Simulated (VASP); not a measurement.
# Mn (Pm-3m) in VASP: settings compared

The runs below take Mn through electric field gradients, with PBE, LDA.

All numbers are computed with VASP 6.6.1; they aren't measurements. Logs are shortened: lines on timing, memory, paths and dates and some standing lists are left out, and cuts for length are marked.

**1. The cell of the first run**

Symmetry: Pm-3m, No. 221, cubic system. The conventional cell has a = 2.241 Å, b = 2.241 Å, c = 2.241 Å, α = 90.00°, β = 90.00°, γ = 90.00°. Within 3.0 Å of Mn (site symmetry m-3m) lie 6 Mn at 2.24 Å.

**2. Electric field gradients, PBE, collinear spin, ferromagnetic start (volume scaled by 0.9405)**

Contents of INCAR:

```
ALGO = Normal
EDIFF = 1E-8
ENCUT = 520
GGA = PE
ISIF = 2
ISMEAR = -1
ISPIN = 2
LASPH = True
LCHARG = False
LEFG = True
LMAXMIX = 4
LORBIT = 11
LREAL = False
LWAVE = False
MAGMOM = 4
NBANDS = 16
NELM = 150
PREC = Accurate
SIGMA = 0.05
```

Contents of KPOINTS:

```
k-points
0
Gamma
  14 14 14
```

Contents of POSCAR:

```
Mn
1.0
    2.2413794298      0.0000000000      0.0000000000
    0.0000000000      2.2413794298      0.0000000000
    0.0000000000      0.0000000000      2.2413794298
Mn
1
Direct
    0.0000000000      0.0000000000      0.0000000000
```

Potentials or basis: VASP PAW PBE potentials, release 64 (Mn_pv).

The run is started by

```sh
$ cat potpaw_PBE.64/Mn_pv/POTCAR > POTCAR
$ mpirun -np 1 vasp_std > vasp.out
```

OUTCAR:

```text
EDIFF = 1E-8
   ENCUT = 520
   GGA = PE
   ISIF = 2
   ISMEAR = -1
   ISPIN = 2
   LASPH = True
   LORBIT = 11
   LREAL = False
   NELM = 150
   PREC = Accurate

 ion  position               nearest neighbor table
   1  0.000  0.000  0.000-

  LATTYP: Found a simple cubic cell.
 ALAT       =     2.2413794298

  Lattice vectors:

 A1 = (   2.2413794298,   0.0000000000,   0.0000000000)
 A2 = (   0.0000000000,   2.2413794298,   0.0000000000)
 A3 = (   0.0000000000,   0.0000000000,   2.2413794298)

Analysis of symmetry for initial positions (statically):
=====================================================================
 Subroutine PRICEL returns:
 Original cell was already a primitive cell.

 Routine SETGRP: Setting up the symmetry group for a
 simple cubic supercell.

 Subroutine GETGRP returns: Found 48 space group operations
[... 9 lines left out ...]

 Routine SETGRP: Setting up the symmetry group for a
 simple cubic supercell.

 Subroutine GETGRP returns: Found 48 space group operations
 (whereof 48 operations were pure point group operations)
 out of a pool of 48 trial point group operations.

The dynamic configuration has the point symmetry O_h .

Analysis of structural, dynamic, and magnetic symmetry:
=====================================================================
 Subroutine PRICEL returns:
 Original cell was already a primitive cell.

 Routine SETGRP: Setting up the symmetry group for a
 simple cubic supercell.

 Subroutine GETGRP returns: Found 48 space group operations
 (whereof 48 operations were pure point group operations)
 out of a pool of 48 trial point group operations.

The overall configuration has the point symmetry O_h .

 Subroutine INISYM returns: Found 48 space group operations
[... 5 lines left out ...]
                                     Primitive cell

  volume of cell :      11.2602

  direct lattice vectors                    reciprocal lattice vectors
     2.241379430  0.000000000  0.000000000     0.446153822  0.000000000  0.000000000
     0.000000000  2.241379430  0.000000000     0.000000000  0.446153822  0.000000000
     0.000000000  0.000000000  2.241379430     0.000000000  0.000000000  0.446153822

  length of vectors
     2.241379430  2.241379430  2.241379430     0.446153822  0.446153822  0.446153822

  position of ions in fractional coordinates (direct lattice)
     0.000000000  0.000000000  0.000000000

  ion indices of the primitive-cell ions
   primitive index   ion index
                 1           1

----------------------------------------------------------------------------------------

 KPOINTS: k-points

Automatic generation of k-mesh.
 Grid dimensions read from file:
 generate k-points for:   14   14   14

 Generating k-lattice:

  Cartesian coordinates                     Fractional coordinates (reciprocal lattice)
     0.031868130  0.000000000  0.000000000     0.071428571  0.000000000  0.000000000
     0.000000000  0.031868130  0.000000000     0.000000000  0.071428571  0.000000000
     0.000000000  0.000000000  0.031868130     0.000000000  0.000000000  0.071428571

  Length of vectors
     0.031868130  0.031868130  0.031868130

  Shift w.r.t. Gamma in fractional coordinates (k-lattice)
     0.000000000  0.000000000  0.000000000

 Subroutine IBZKPT returns following result:
 ===========================================

 Found    120 irreducible k-points:

 Following reciprocal coordinates:
            Coordinates               Weight
  0.000000  0.000000  0.000000      1.000000
  0.071429  0.000000  0.000000      6.000000
  0.142857  0.000000  0.000000      6.000000
  0.214286  0.000000  0.000000      6.000000
  0.285714  0.000000  0.000000      6.000000
  0.357143  0.000000  0.000000      6.000000
[... 16 lines left out ...]
  0.285714  0.214286  0.000000     24.000000
  0.357143  0.214286  0.000000     24.000000
 [... further k-points ...]
   k-points           NKPTS =    120   k-points in BZ     NKDIM =    120   number of bands    NBANDS=     16
   number of dos      NEDOS =    301   number of ions     NIONS =      1
   total plane-waves  NPLWV =   5832
   dimension x,y,z NGX =    18 NGY =   18 NGZ =   18
   dimension x,y,z NGXF=    36 NGYF=   36 NGZF=   36
   ions per type =               1
   NGX,Y,Z   is equivalent  to a cutoff of  13.35, 13.35, 13.35 a.u.
   NGXF,Y,Z  is equivalent  to a cutoff of  26.70, 26.70, 26.70 a.u.
 SYSTEM =  unknown system
   PREC   = accura    normal or accurate (medium, high low for compatibility)
   ISTART =      0    job   : 0-new  1-cont  2-samecut
   ICHARG =      2    charge: 1-file 2-atom 10-const
   ISPIN  =      2    spin polarized calculation?
   LNONCOLLINEAR =      F non collinear calculations
   LSORBIT =      F    spin-orbit coupling
   LASPH  =      T    aspherical Exc in radial PAW
   ENCUT  =  520.0 eV  38.22 Ry    6.18 a.u.   4.17  4.17  4.17*2*pi/ulx,y,z
   NELM   =    150;   NELMIN=  2; NELMDL= -5     # of ELM steps
   EDIFF  = 0.1E-07   stopping-criterion for ELM
   LREAL  =      F    real-space projection
   EDIFFG = 0.1E-06   stopping-criterion for IOM
   NSW    =      0    number of steps for IOM
   IBRION =     -1    ionic relax: 0-MD 1-quasi-New 2-CG
   NFREE  =      0    steps in history (QN), initial steepest desc. (CG)
   ISIF   =      2    stress and relaxation
   ISYM   =      2    0-nonsym 1-usesym 2-fastsym
   POTIM  = 0.5000    time-step for ionic-motion
   TEBEG  =    0.0;   TEEND  =   0.0 temperature during run
   PSTRESS=    0.0 pullay stress
   NELECT =      13.0000    total number of electrons
   NUPDOWN=      -1.0000    fix difference up-down
   EMIN   =  10.00;   EMAX   =-10.00  energy-range for DOS
   EFERMI =   0.00;   METHOD = LEGACY
   ISMEAR =    -1;   SIGMA  =   0.05  broadening in eV -4-tet -1-fermi 0-gaus
   EFERMI_NEDOS =   21; number of points for ismear=-14 and -15
   IALGO  =     38    algorithm
   IMIX   =      4    mixing-type and parameters
     AMIX     =   0.40;   BMIX     =  1.00
     AMIX_MAG =   1.60;   BMIX_MAG =  1.00
  volume/ion in A,a.u.               =      11.26        75.99
  Fermi-wavevector in a.u.,A,eV,Ry     =   1.717410  3.245434 40.130328  2.949496
  Thomas-Fermi vector in A             =   2.794415
   LORBIT       =     11    0 simple, 1 ext, 2 COOP (PROOUT), +10 PAW based schemes
   GGA     = PE    functional components
   LHFCALC =     F    Hartree Fock is set to
   AEXX    =    0.0000 exact exchange contribution
   IVDW    =     0    specifies the selected vdW correction
   LEPSILON=     F    determine dielectric tensor
   LRPA    =     F    only Hartree local field effects (RPA)
 spin polarized calculation
  energy-cutoff  :      520.00
  volume of cell :       11.26
 maximum number of plane-waves:       320
 NGX is ok and might be reduce to    18
   NGX =  9   NGY =  9   NGZ =  9

 number of electron      13.0000008 magnetization       0.3300059

 Free energy of the ion-electron system (eV)
  ---------------------------------------------------
  ext. energy  EPLUGINS =         0.00000000
  ---------------------------------------------------
  free energy    TOTEN  =        -8.04068700 eV

  energy without entropy =       -8.02815908  energy(sigma->0) =       -8.03442304

 E-fermi :  10.2224     XC(G=0): -13.6097

 val. band max:       10.2189173000   @ k =   0.2857   0.2143   0.2143
 cond. band min:      10.2235060925   @ k =   0.2143   0.2143   0.1429
 fundamental gap:      0.0045887926
 Fermi energy:        10.2224356075

 spin component 1

 k-point     1 :       0.0000    0.0000    0.0000
  band No.  band energies     occupation
      1     -37.6512      1.00000
      2     -37.6512      1.00000
      3     -37.6512      1.00000
      4       1.9396      1.00000
      5       6.1999      1.00000
      6       6.1999      1.00000
[... 8 lines left out ...]
     15      39.9465      0.00000
     16      42.8656      0.00000
[... 419 lines left out ...]
 k-point    24 :       0.3571    0.2143    0.0000
  band No.  band energies     occupation
      1     -38.4341      1.00000
      2     -37.9647      1.00000
      3     -37.5435      1.00000
      4       5.8989      1.00000
      5       7.1955      1.00000
      6       8.6561      1.00000
[... 8 lines left out ...]
     15      41.7251      0.00000
     16      45.4683      0.00000

 [... further k-points ...]

 spin component 2

 k-point     1 :       0.0000    0.0000    0.0000
  band No.  band energies     occupation
      1     -37.2821      1.00000
      2     -37.2821      1.00000
      3     -37.2821      1.00000
      4       1.9940      1.00000
      5       6.3650      1.00000
      6       6.3650      1.00000
[... 8 lines left out ...]
     15      40.1059      0.00000
     16      43.1955      0.00000
[... 419 lines left out ...]
 k-point    24 :       0.3571    0.2143    0.0000
  band No.  band energies     occupation
      1     -38.0746      1.00000
      2     -37.5996      1.00000
      3     -37.1735      1.00000
      4       6.0333      1.00000
      5       7.3922      1.00000
      6       8.8448      1.00000
[... 8 lines left out ...]
     15      42.2478      0.00000
     16      45.5261      0.00000

 [... further k-points ...]
[... 5 lines left out ...]
  --------------------------------------------------------------------------------------
  -------------------------------------------------------------------------------------
  Total        1.0107888      1.0107888      1.0107888      0.0000000     -0.0000000      0.0000000
  in kB      143.8218496    143.8218496    143.8218496      0.0000000     -0.0000000      0.0000000
  external PRESSURE =     143.8218496 kB  Pullay stress =       0.0000000 kB

 VOLUME and BASIS-vectors are now :
 -----------------------------------------------------------------------------
  energy-cutoff  :      520.00
  volume of cell :       11.26
      direct lattice vectors                 reciprocal lattice vectors
     2.241379430  0.000000000  0.000000000     0.446153822  0.000000000  0.000000000
     0.000000000  2.241379430  0.000000000     0.000000000  0.446153822  0.000000000
     0.000000000  0.000000000  2.241379430     0.000000000  0.000000000  0.446153822

 POSITION                                       TOTAL-FORCE (eV/Angst)
 -----------------------------------------------------------------------------------
      0.00000      0.00000      0.00000         0.000000      0.000000      0.000000
 -----------------------------------------------------------------------------------
    total drift:                                0.000000      0.000000      0.000000

  FREE ENERGIE OF THE ION-ELECTRON SYSTEM (eV)
  ---------------------------------------------------
  free  energy   TOTEN  =        -8.0406869952 eV

  energy  without entropy=       -8.0281590768  energy(sigma->0) =       -8.03442304

 Electric field gradients (V/A^2)
---------------------------------------------------------------------
 ion       V_xx      V_yy      V_zz      V_xy      V_xz      V_yz
---------------------------------------------------------------------
   1      -0.000    -0.000    -0.000    -0.000     0.000    -0.000
---------------------------------------------------------------------

 Electric field gradients after diagonalization (V/A^2)
 (convention: |V_zz| > |V_xx| > |V_yy|)
----------------------------------------------------------------------
 ion       V_xx      V_yy      V_zz     asymmetry (V_yy - V_xx)/ V_zz
----------------------------------------------------------------------
   1      -0.000    -0.000    -0.000      -0.297
----------------------------------------------------------------------

           NMR quadrupolar parameters

 Cq : quadrupolar parameter    Cq=e*Q*V_zz/h
 eta: asymmetry parameters     (V_yy - V_xx)/ V_zz
 Q  : nuclear electric quadrupole moment in mb (millibarn)
----------------------------------------------------------------------
 ion       Cq(MHz)       eta       Q (mb)
----------------------------------------------------------------------
   1      -0.000      -0.297       1.000
----------------------------------------------------------------------

 total charge

# of ion       s       p       d       tot
------------------------------------------
    1        0.440   6.341   5.325  12.106

 magnetization (x)

# of ion       s       p       d       tot
------------------------------------------
    1       -0.001  -0.003   0.333   0.328
```

Run time: 21 s. Hardware: 1 thread of Intel Xeon 6975P-C (Granite Rapids), shared host; peak memory 0.15 GiB.

Results:

```
Free energy                                           : -8.0407 eV
Pressure                                              : 14.4 GPa
Net moment                                            : 0.33 μB per cell
Site moments                                          : Mn +0.33 μB
Valence electrons inside the program's atomic spheres : Mn 12.11
```

Caveat: without QUAD_EFG the Cq values of the log hold for a quadrupole moment of 1 mb, not for the nuclei; the moment fell far below its start of 4 μB, so a state of higher moment may lie lower in energy.

**3. Electric field gradients, PBE, collinear spin, ferromagnetic start (volume scaled by 0.98)**

Contents of INCAR:

```
SYSTEM = Mn
PREC = Accurate
ENCUT = 520
EDIFF = 1E-8
ISMEAR = -1
SIGMA = 0.05
LREAL = .FALSE.
LASPH = .TRUE.
NELM = 150
ALGO = Normal
ISIF = 2
LWAVE = .FALSE.
LCHARG = .FALSE.
ISPIN = 2
MAGMOM = 4
LORBIT = 11
LMAXMIX = 4
GGA = PE
LEFG = .TRUE.
NBANDS = 16
```

Contents of KPOINTS:

```
regular mesh
0
G
  14 14 14
  0 0 0
```

Contents of POSCAR:

```
Mn
1.0
    2.2723286307      0.0000000000      0.0000000000
    0.0000000000      2.2723286307      0.0000000000
    0.0000000000      0.0000000000      2.2723286307
Mn
1
Direct
    0.0000000000      0.0000000000      0.0000000000
```

Potentials or basis: VASP PAW PBE potentials, release 64 (Mn_pv).

The run is started by

```sh
$ cat potpaw_PBE.64/Mn_pv/POTCAR > POTCAR
$ mpirun -np 1 vasp_std > vasp.out
```

OUTCAR:

```text
SYSTEM = Mn
   PREC = Accurate
   ENCUT = 520
   EDIFF = 1E-8
   ISMEAR = -1
   LREAL = .FALSE.
   LASPH = .TRUE.
   NELM = 150
   ISIF = 2
   ISPIN = 2
   LORBIT = 11
   GGA = PE

 ion  position               nearest neighbor table
   1  0.000  0.000  0.000-

  LATTYP: Found a simple cubic cell.
 ALAT       =     2.2723286307

  Lattice vectors:

 A1 = (   2.2723286307,   0.0000000000,   0.0000000000)
 A2 = (   0.0000000000,   2.2723286307,   0.0000000000)
 A3 = (   0.0000000000,   0.0000000000,   2.2723286307)

Analysis of symmetry for initial positions (statically):
=====================================================================
 Subroutine PRICEL returns:
 Original cell was already a primitive cell.

 Routine SETGRP: Setting up the symmetry group for a
 simple cubic supercell.

[... 1120 lines left out ...]
     2.272328631  0.000000000  0.000000000     0.440077191  0.000000000  0.000000000
     0.000000000  2.272328631  0.000000000     0.000000000  0.440077191  0.000000000
     0.000000000  0.000000000  2.272328631     0.000000000  0.000000000  0.440077191

 POSITION                                       TOTAL-FORCE (eV/Angst)
 -----------------------------------------------------------------------------------
      0.00000      0.00000      0.00000         0.000000      0.000000      0.000000
 -----------------------------------------------------------------------------------
    total drift:                               -0.000000      0.000000      0.000000

  FREE ENERGIE OF THE ION-ELECTRON SYSTEM (eV)
  ---------------------------------------------------
  free  energy   TOTEN  =        -8.0681599253 eV

  energy  without entropy=       -8.0566096505  energy(sigma->0) =       -8.06238479

 Electric field gradients (V/A^2)
---------------------------------------------------------------------
 ion       V_xx      V_yy      V_zz      V_xy      V_xz      V_yz
---------------------------------------------------------------------
   1       0.000     0.000     0.000    -0.000     0.000    -0.000
---------------------------------------------------------------------

 Electric field gradients after diagonalization (V/A^2)
 (convention: |V_zz| > |V_xx| > |V_yy|)
----------------------------------------------------------------------
 ion       V_xx      V_yy      V_zz     asymmetry (V_yy - V_xx)/ V_zz
----------------------------------------------------------------------
   1       0.000     0.000     0.000      -0.405
----------------------------------------------------------------------

           NMR quadrupolar parameters

 Cq : quadrupolar parameter    Cq=e*Q*V_zz/h
 eta: asymmetry parameters     (V_yy - V_xx)/ V_zz
 Q  : nuclear electric quadrupole moment in mb (millibarn)
----------------------------------------------------------------------
 ion       Cq(MHz)       eta       Q (mb)
----------------------------------------------------------------------
   1       0.000      -0.405       1.000
----------------------------------------------------------------------

 total charge

# of ion       s       p       d       tot
------------------------------------------
    1        0.427   6.319   5.281  12.028

 magnetization (x)

# of ion       s       p       d       tot
------------------------------------------
    1       -0.002  -0.005   0.433   0.427
```

It took 27 s on 1 thread of Intel Xeon 6975P-C (Granite Rapids), shared host; peak memory 0.14 GiB.

What came out:

```
Free energy                                           : -8.0682 eV
Pressure                                              : 4.4 GPa
Net moment                                            : 0.43 μB per cell
Site moments                                          : Mn +0.43 μB
Valence electrons inside the program's atomic spheres : Mn 12.03
```

Caveat: without QUAD_EFG the Cq values of the log hold for a quadrupole moment of 1 mb, not for the nuclei; the moment fell far below its start of 4 μB, so a state of higher moment may lie lower in energy.

(Continued in part 2 of 2.)
